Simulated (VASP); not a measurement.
# W in VASP: further runs

W is run at these levels: LDA; tasks: single point.

Everything below comes from runs of VASP 6.6.1. Logs are shortened: lines on timing, memory, paths and dates and some standing lists are left out, and cuts for length are marked.

## 1. The cell of the first run

Symmetry: I4/mmm, No. 139, tetragonal system. Conventional cell: a = 2.871 Å, b = 2.871 Å, c = 4.182 Å, α = 90.00°, β = 90.00°, γ = 90.00°. W (site symmetry 4/mmm) has 12 W at 2.87 to 2.91 Å within 3.8 Å.

## 2. Single point, LDA (zz strain of +3 %)

Input file INCAR:

```
SYSTEM = W
  PREC = Accurate
  ENCUT = 500
  EDIFF = 1E-6
  ISMEAR = -1
  SIGMA = 0.05
  LREAL = .FALSE.
  LASPH = .TRUE.
  NELM = 120
  ALGO = Normal
  ISIF = 2
  LWAVE = .FALSE.
  LCHARG = .FALSE.
  NBANDS = 13
  GGA_COMPAT = .FALSE.
```

Input file KPOINTS:

```
Automatic mesh
0
G
  14 14 14
  0 0 0
```

Input file POSCAR:

```
W
1.0
    0.0000000000      2.0300000000      2.0909000000
    2.0300000000      0.0000000000      2.0909000000
    2.0300000000      2.0300000000      0.0000000000
W
1
Direct
    0.0000000000      0.0000000000      0.0000000000
```

Potentials or basis: VASP PAW LDA potentials, release 64 (W_sv).

Command:

```sh
cat potpaw_LDA.64/W_sv/POTCAR > POTCAR
mpirun -np 1 vasp_std > vasp.out
```

OUTCAR:

```text
SYSTEM = W
   PREC = Accurate
   ENCUT = 500
   EDIFF = 1E-6
   ISMEAR = -1
   LREAL = .FALSE.
   LASPH = .TRUE.
   NELM = 120
   ISIF = 2

 ion  position               nearest neighbor table
   1  0.000  0.000  0.000-

  LATTYP: Found a body centered tetragonal cell.
 ALAT       =     2.8708535316
 C/A-ratio  =     1.4566399692

  Lattice vectors:

 A1 = (  -2.0300000000,   0.0000000000,   2.0909000000)
 A2 = (   2.0300000000,   0.0000000000,   2.0909000000)
 A3 = (   0.0000000000,   2.0300000000,  -2.0909000000)

Analysis of symmetry for initial positions (statically):
=====================================================================
 Subroutine PRICEL returns:
 Original cell was already a primitive cell.

 Routine SETGRP: Setting up the symmetry group for a
 body centered tetragonal supercell.

 Subroutine GETGRP returns: Found 16 space group operations
 (whereof 16 operations were pure point group operations)
 out of a pool of 16 trial point group operations.

The static configuration has the point symmetry D_4h.

Analysis of symmetry for dynamics (positions and initial velocities):
=====================================================================
 Subroutine PRICEL returns:
 Original cell was already a primitive cell.

 Routine SETGRP: Setting up the symmetry group for a
 body centered tetragonal supercell.

 Subroutine GETGRP returns: Found 16 space group operations
 (whereof 16 operations were pure point group operations)
 out of a pool of 16 trial point group operations.

The dynamic configuration has the point symmetry D_4h.

 Subroutine INISYM returns: Found 16 space group operations
 (whereof 16 operations are pure point group operations),
 and found     1 'primitive' translations

----------------------------------------------------------------------------------------

                                     Primitive cell

  volume of cell :      17.2328

  direct lattice vectors                    reciprocal lattice vectors
     0.000000000  2.030000000  2.090900000    -0.246305419  0.246305419  0.239131474
     2.030000000  0.000000000  2.090900000     0.246305419 -0.246305419  0.239131474
     2.030000000  2.030000000  0.000000000     0.246305419  0.246305419 -0.239131474

  length of vectors
     2.914234515  2.914234515  2.870853532     0.422512225  0.422512225  0.422512225

  position of ions in fractional coordinates (direct lattice)
     0.000000000  0.000000000  0.000000000

  ion indices of the primitive-cell ions
   primitive index   ion index
                 1           1

----------------------------------------------------------------------------------------

 KPOINTS: Automatic mesh

Automatic generation of k-mesh.
 Grid dimensions read from file:
 generate k-points for:   14   14   14

 Generating k-lattice:

  Cartesian coordinates                     Fractional coordinates (reciprocal lattice)
    -0.017593244  0.017593244  0.017080820     0.071428571  0.000000000  0.000000000
     0.017593244 -0.017593244  0.017080820     0.000000000  0.071428571  0.000000000
     0.017593244  0.017593244 -0.017080820     0.000000000  0.000000000  0.071428571

  Length of vectors
     0.030179445  0.030179445  0.030179445

  Shift w.r.t. Gamma in fractional coordinates (k-lattice)
     0.000000000  0.000000000  0.000000000

 Subroutine IBZKPT returns following result:
 ===========================================

 Found    244 irreducible k-points:

 Following reciprocal coordinates:
            Coordinates               Weight
  0.000000  0.000000  0.000000      1.000000
  0.071429  0.000000  0.000000      8.000000
  0.142857 -0.000000  0.000000      8.000000
  0.214286  0.000000  0.000000      8.000000
  0.285714  0.000000  0.000000      8.000000
  0.357143 -0.000000  0.000000      8.000000
[... 16 lines left out ...]
  0.214286  0.142857  0.000000      8.000000
  0.285714  0.142857  0.000000      8.000000
 [... further k-points ...]
   k-points           NKPTS =    244   k-points in BZ     NKDIM =    244   number of bands    NBANDS=     13
   number of dos      NEDOS =    301   number of ions     NIONS =      1
   total plane-waves  NPLWV =  13824
   dimension x,y,z NGX =    24 NGY =   24 NGZ =   24
   dimension x,y,z NGXF=    48 NGYF=   48 NGZF=   48
   ions per type =               1
   NGX,Y,Z   is equivalent  to a cutoff of  13.69, 13.69, 13.90 a.u.
   NGXF,Y,Z  is equivalent  to a cutoff of  27.38, 27.38, 27.80 a.u.
 SYSTEM =  W
   PREC   = accura    normal or accurate (medium, high low for compatibility)
   ISTART =      0    job   : 0-new  1-cont  2-samecut
   ICHARG =      2    charge: 1-file 2-atom 10-const
   ISPIN  =      1    spin polarized calculation?
   LNONCOLLINEAR =      F non collinear calculations
   LSORBIT =      F    spin-orbit coupling
   LASPH  =      T    aspherical Exc in radial PAW
   ENCUT  =  500.0 eV  36.75 Ry    6.06 a.u.   5.31  5.31  5.23*2*pi/ulx,y,z
   NELM   =    120;   NELMIN=  2; NELMDL= -5     # of ELM steps
   EDIFF  = 0.1E-05   stopping-criterion for ELM
   LREAL  =      F    real-space projection
   EDIFFG = 0.1E-04   stopping-criterion for IOM
   NSW    =      0    number of steps for IOM
   IBRION =     -1    ionic relax: 0-MD 1-quasi-New 2-CG
   NFREE  =      0    steps in history (QN), initial steepest desc. (CG)
   ISIF   =      2    stress and relaxation
   ISYM   =      2    0-nonsym 1-usesym 2-fastsym
   POTIM  = 0.5000    time-step for ionic-motion
   TEBEG  =    0.0;   TEEND  =   0.0 temperature during run
   PSTRESS=    0.0 pullay stress
   NELECT =      14.0000    total number of electrons
   NUPDOWN=      -1.0000    fix difference up-down
   EMIN   =  10.00;   EMAX   =-10.00  energy-range for DOS
   EFERMI =   0.00;   METHOD = LEGACY
   ISMEAR =    -1;   SIGMA  =   0.05  broadening in eV -4-tet -1-fermi 0-gaus
   EFERMI_NEDOS =   21; number of points for ismear=-14 and -15
   IALGO  =     38    algorithm
   IMIX   =      4    mixing-type and parameters
     AMIX     =   0.40;   BMIX     =  1.00
     AMIX_MAG =   1.60;   BMIX_MAG =  1.00
  volume/ion in A,a.u.               =      17.23       116.29
  Fermi-wavevector in a.u.,A,eV,Ry     =   1.527563  2.886675 31.748488  2.333448
  Thomas-Fermi vector in A             =   2.635442
   LORBIT       =      0    0 simple, 1 ext, 2 COOP (PROOUT), +10 PAW based schemes
   GGA     = CA    functional components
   LHFCALC =     F    Hartree Fock is set to
   AEXX    =    0.0000 exact exchange contribution
   IVDW    =     0    specifies the selected vdW correction
   LEPSILON=     F    determine dielectric tensor
   LRPA    =     F    only Hartree local field effects (RPA)
 non-spin polarized calculation
  energy-cutoff  :      500.00
  volume of cell :       17.23
 maximum number of plane-waves:       452
 NGX is ok and might be reduce to    24

 number of electron      14.0000000 magnetization

 Free energy of the ion-electron system (eV)
  ---------------------------------------------------
  ext. energy  EPLUGINS =         0.00000000
  ---------------------------------------------------
  free energy    TOTEN  =       -13.51241683 eV

  energy without entropy =      -13.50221961  energy(sigma->0) =      -13.50731822

 E-fermi :   9.6978     XC(G=0): -13.3571

 val. band max:        9.6946985042   @ k =  -0.0714   0.3571   0.2857
 cond. band min:       9.7018730753   @ k =   0.2143   0.0714   0.1429
 fundamental gap:      0.0071745712
 Fermi energy:         9.6977792155

 k-point     1 :       0.0000    0.0000    0.0000
  band No.  band energies     occupation
      1     -63.6355      2.00000
      2     -27.5889      2.00000
      3     -27.5595      2.00000
      4     -27.5595      2.00000
      5       1.0403      2.00000
      6       8.9206      2.00000
      7       9.2863      1.99947
      8       9.2863      1.99947
      9      11.7487      0.00000
     10      12.2999      0.00000
     11      22.5174      0.00000
     12      26.8321      0.00000
     13      27.7168      0.00000

 k-point     2 :       0.0714    0.0000    0.0000
  band No.  band energies     occupation
      1     -63.6312      2.00000
      2     -27.6252      2.00000
      3     -27.5830      2.00000
      4     -27.5652      2.00000
      5       1.2523      2.00000
      6       8.9030      2.00000
      7       9.2428      1.99978
      8       9.3847      1.99619
      9      11.6791      0.00000
     10      12.2024      0.00000
     11      22.9348      0.00000
     12      26.4468      0.00000
     13      27.5886      0.00000

 k-point     3 :       0.1429   -0.0000    0.0000
  band No.  band energies     occupation
      1     -63.6190      2.00000
      2     -27.7654      2.00000
      3     -27.6083      2.00000
      4     -27.5812      2.00000
      5       1.8517      2.00000
      6       8.6217      2.00000
      7       9.3645      1.99746
      8       9.6196      1.65379
      9      11.5873      0.00000
     10      12.0150      0.00000
     11      23.9007      0.00000
     12      25.1570      0.00000
     13      28.5907      0.00000

 k-point     4 :       0.2143    0.0000    0.0000
  band No.  band energies     occupation
      1     -63.6015      2.00000
      2     -27.9682      2.00000
      3     -27.6401      2.00000
      4     -27.6040      2.00000
      5       2.7142      2.00000
      6       8.2982      2.00000
      7       9.4360      1.98940
      8       9.7801      0.32335
      9      11.7851      0.00000
     10      12.0361      0.00000
     11      23.2612      0.00000
     12      25.7015      0.00000
     13      30.2522      0.00000

 k-point     5 :       0.2857    0.0000    0.0000
  band No.  band energies     occupation
      1     -63.5820      2.00000
      2     -28.1877      2.00000
      3     -27.6745      2.00000
      4     -27.6293      2.00000
      5       3.5850      2.00000
      6       8.3001      2.00000
      7       9.2703      1.99961
      8       9.6721      1.25121
      9      12.4404      0.00000
     10      12.5107      0.00000
     11      22.0245      0.00000
     12      25.7704      0.00000
     13      31.7881      0.00000
[... 257 lines left out ...]
 k-point    22 :       0.1429    0.1429    0.0000
  band No.  band energies     occupation
      1     -63.6151      2.00000
      2     -27.7747      2.00000
      3     -27.6224      2.00000
      4     -27.6224      2.00000
      5       2.0854      2.00000
      6       8.0624      2.00000
      7       9.9550      0.01159
      8       9.9550      0.01159
      9      10.5873      0.00000
     10      12.6317      0.00000
     11      24.5176      0.00000
     12      26.3066      0.00000
     13      28.1900      0.00000

 k-point    23 :       0.2143    0.1429    0.0000
  band No.  band energies     occupation
      1     -63.6026      2.00000
      2     -27.8974      2.00000
      3     -27.6551      2.00000
      4     -27.6531      2.00000
      5       2.7330      2.00000
      6       7.7221      2.00000
      7       9.7767      0.34208
      8      10.2792      0.00002
      9      10.7060      0.00000
     10      12.7897      0.00000
     11      25.4012      0.00000
     12      25.8241      0.00000
     13      28.5402      0.00000

 k-point    24 :       0.2857    0.1429    0.0000
  band No.  band energies     occupation
      1     -63.5858      2.00000
      2     -28.0672      2.00000
      3     -27.6982      2.00000
      4     -27.6825      2.00000
      5       3.5925      2.00000
      6       7.5131      2.00000
      7       9.1662      1.99995
      8      10.4231      0.00000
      9      11.5466      0.00000
     10      13.1203      0.00000
     11      24.1424      0.00000
     12      26.7229      0.00000
     13      28.9628      0.00000

 [... further k-points ...]

------------------------ aborting loop because EDIFF is reached ----------------------------------------

  FORCE on cell =-STRESS in cart. coord.  units (eV):
  Direction    XX          YY          ZZ          XY          YZ          ZX
  --------------------------------------------------------------------------------------
  -------------------------------------------------------------------------------------
  Total       -2.7428024     -2.7428024     -1.9837992      0.0000000      0.0000000     -0.0000000
  in kB     -255.0056337   -255.0056337   -184.4390817      0.0000000      0.0000000     -0.0000000
  external PRESSURE =    -231.4834497 kB  Pullay stress =       0.0000000 kB

 VOLUME and BASIS-vectors are now :
 -----------------------------------------------------------------------------
  energy-cutoff  :      500.00
  volume of cell :       17.23
      direct lattice vectors                 reciprocal lattice vectors
     0.000000000  2.030000000  2.090900000    -0.246305419  0.246305419  0.239131474
     2.030000000  0.000000000  2.090900000     0.246305419 -0.246305419  0.239131474
     2.030000000  2.030000000  0.000000000     0.246305419  0.246305419 -0.239131474

 POSITION                                       TOTAL-FORCE (eV/Angst)
 -----------------------------------------------------------------------------------
      0.00000      0.00000      0.00000         0.000000     -0.000000      0.000000
 -----------------------------------------------------------------------------------
    total drift:                                0.000000      0.000000     -0.000000

  FREE ENERGIE OF THE ION-ELECTRON SYSTEM (eV)
  ---------------------------------------------------
  free  energy   TOTEN  =       -13.5124168334 eV

  energy  without entropy=      -13.5022196105  energy(sigma->0) =      -13.50731822
```

It took 32 s on 1 thread of Intel Xeon (Emerald Rapids), shared host; peak memory 0.17 GiB.

Results:

```yaml
Free_energy: -13.5124 eV
Pressure: -23.1 GPa
Band_gap_on_the_k_mesh: zero (bands 7 and 8 overlap by 3.53 eV)
```

Caveat: the cell differs from its parent crystal (zz strain of +3 %); the stress differs along the axes, from -26 to -18 GPa; spin-orbit coupling is left out, which moves the levels of the heavy elements.

## 3. Single point, LDA (zz strain of -2 %)

Input file INCAR:

```
ALGO = Normal ; EDIFF = 1E-6
ENCUT = 500 ; GGA = CA
GGA_COMPAT = F ; ISIF = 2
ISMEAR = -1 ; LASPH = T
LCHARG = T ; LELF = T
LREAL = F ; LVHAR = T
LWAVE = F ; NBANDS = 13
NELM = 120 ; PREC = Accurate
SIGMA = 0.05
```

Input file KPOINTS:

```
k-points
0
Gamma
  14 14 14
```

Input file POSCAR:

```
W
1.0
    0.0000000000      2.0300000000      1.9894000000
    2.0300000000      0.0000000000      1.9894000000
    2.0300000000      2.0300000000      0.0000000000
W
1
Direct
    0.0000000000      0.0000000000      0.0000000000
```

Potentials or basis: VASP PAW LDA potentials, release 64 (W_sv).

Command:

```sh
cat potpaw_LDA.64/W_sv/POTCAR > POTCAR
mpirun -np 1 vasp_std > vasp.out
```

Run time: 26 s. Hardware: 1 thread of Intel Xeon (Emerald Rapids), shared host; peak memory 0.17 GiB.

It converged, with:

| Item | Value |
| --- | --- |
| Free energy | -13.5992 eV |
| Pressure | -11.2 GPa |
| Band gap on the k mesh | zero (bands 7 and 8 overlap by 3.97 eV) |

Stress tensor (GPa, compression positive):
```
 -9.05   0.00   0.00
  0.00  -9.05   0.00
  0.00   0.00 -15.62
```

Levels at points of the mesh, in eV from the Fermi level:
```tsv
k point	band 4	band 5	band 6	band 7	band 8	band 9	band 10	band 11
(0.00, 0.00, 0.00)	-37.08	-8.89	-0.65	-0.65	-0.40	2.32	2.71	12.90
(0.50, 0.00, 0.00)	-37.22	-5.56	-0.96	-0.65	0.81	4.93	5.12	10.32
(0.50, 0.50, 0.00)	-37.54	-5.46	-4.55	3.48	4.95	5.79	5.79	11.63
(0.50, 0.00, 0.50)	-37.48	-5.48	-4.48	3.08	4.97	5.60	5.92	11.78
```

Caveat: the cell differs from its parent crystal (zz strain of -2 %); the stress differs along the axes, from -16 to -9 GPa; spin-orbit coupling is left out, which moves the levels of the heavy elements.

## 4. Single point, LDA (equal xy, yz and zx shear strains of -1 %)

Input file INCAR:

```
SYSTEM = W
ALGO = Normal
EDIFF = 1E-6
ENCUT = 500
GGA_COMPAT = .FALSE.
ISIF = 2
ISMEAR = -1
LASPH = .TRUE.
LCHARG = .FALSE.
LREAL = .FALSE.
LWAVE = .FALSE.
NBANDS = 13
NELM = 120
PREC = Accurate
SIGMA = 0.05
```

Input file KPOINTS:

```
k-points
0
G
  14 14 14
  0 0 0
```

Input file POSCAR:

```
W
1.0
   -0.0203000000      2.0198500000      2.0198500000
    2.0198500000     -0.0203000000      2.0198500000
    2.0198500000      2.0198500000     -0.0203000000
W
1
Direct
    0.0000000000      0.0000000000      0.0000000000
```

Command:

```sh
cat potpaw_LDA.64/W_sv/POTCAR > POTCAR
mpirun -np 1 vasp_std > vasp.out
```

It took 29 s on 1 thread of Intel Xeon 8481C, shared host; peak memory 0.17 GiB.

The run converged. Its results:

| Item | Value |
| --- | --- |
| Free energy | -13.5686 eV |
| Pressure | -16.3 GPa |
| Band gap on the k mesh | zero (bands 7 and 8 overlap by 3.66 eV) |

Stress tensor (GPa, compression positive):
```
-16.29  -1.53  -1.53
 -1.53 -16.29  -1.53
 -1.53  -1.53 -16.29
```

Levels at points of the mesh, in eV from the Fermi level:
```tsv
k point	band 3	band 4	band 5	band 6	band 7	band 8	band 9	band 10	band 11	band 12
(0.00, 0.00, 0.00)	-37.16	-37.12	-8.78	-0.63	-0.63	-0.37	2.46	2.46	12.87	17.80
(0.50, 0.00, 0.00)	-37.29	-37.28	-5.46	-0.88	-0.62	0.70	4.76	4.96	9.96	12.54
(0.50, 0.50, 0.00)	-37.56	-37.52	-5.33	-4.38	3.11	4.82	5.60	5.63	11.51	11.82
(0.50, 0.50, 0.50)	-37.32	-37.32	-5.43	-0.83	-0.83	0.91	4.95	4.95	10.22	12.39
```

Caveat: the cell differs from its parent crystal (equal xy, yz and zx shear strains of -1 %); the cell stands under tension; spin-orbit coupling is left out, which moves the levels of the heavy elements.

## 5. Overview

| cell | gap on the mesh (eV) | pressure (GPa) |
| --- | --- | --- |
| a = 2.914, b = 2.914, c = 2.871 Å, angles 60.5, 60.5, 59.0°, 1 atom | none | -23.1 |
| a = 2.842, b = 2.842, c = 2.871 Å, angles 59.7, 59.7, 60.7°, 1 atom | none | -11.2 |
| a = 2.857 Å, angles 60.7°, 1 atom | none | -16.3 |

Alike in all rows: task single point; level LDA; potentials or basis VASP PAW LDA potentials, release 64 (W_sv); no spin polarisation; k mesh 14 × 14 × 14; cutoff (eV) 500; smearing fermi-dirac 0.05 eV.

Caveats: spin-orbit coupling is left out, which moves the levels of the heavy elements; the stress differs along the axes, from -26 to -18 GPa (at least some runs); the stress differs along the axes, from -16 to -9 GPa (at least some runs); the cell stands under tension (at least some runs).

Absolute energies hang on the potentials; compare differences alone.

The gap in the log of VASP goes by the Fermi energy; the results here count the filled bands.